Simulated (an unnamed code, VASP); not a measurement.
One calculation of TaWC2, two programs

```
CELL_PARAMETERS angstrom
2.49851 -2.93790 0.00000
2.49851 2.93790 0.00000
0.00000 0.00000 3.87701
ATOMIC_POSITIONS crystal
Ta 0.50000 0.50000 0.50000
W 0.00000 0.00000 0.50000
C 0.84776 0.84776 0.00000
C 0.15224 0.15224 0.00000
```

Alike in both runs: functional PBE; k mesh 12 × 12 × 12; occupations gaussian, width 0.1 eV; no spin polarisation.

The unnamed code relaxed the structure, and its values are those at the end. VASP's run is a single point on that final structure, the one shown.

|  | VASP | unnamed code |
| --- | --- | --- |
| version | VASP 6.6.1 | unnamed code |
| potentials or method | VASP PAW PBE potentials, release 64 (Ta_pv, W_sv, C) | scalar-relativistic, plane waves, PAW |
| plane-wave cutoff (eV) | 520 | 420 |
| valence electrons in the cell | 33 | 35 |

```tsv
	VASP	unnamed code	unnamed code less VASP
gap on the k mesh at the Fermi level (eV)	none	none	-
pressure (GPa)	0.5	0.0	-0.54
rms of the force components (eV/Å)	0.028	0.000	-0.0282
```

A gap of «none» marks a metal or a gap that the smearing closes. VASP's potentials hold 33 valence electrons a cell and the unnamed code's 35, so a difference there can come from the potentials and not from the codes.

Neither program's run includes spin-orbit coupling.

Cost of the runs:

- unnamed code: 258 s of wall time on 1 thread of an Arm Neoverse N1, started by `dft run input.yaml --threads 1 --pin off --max-ram 2560MiB --backend cpu --events-out ev --progress --plain --runs-dir out`.

Each time is that of a single run on a host shared with other jobs, which can slow it. The unnamed code's time covers its whole relaxation, of 7 steps. The unnamed code was a development build.
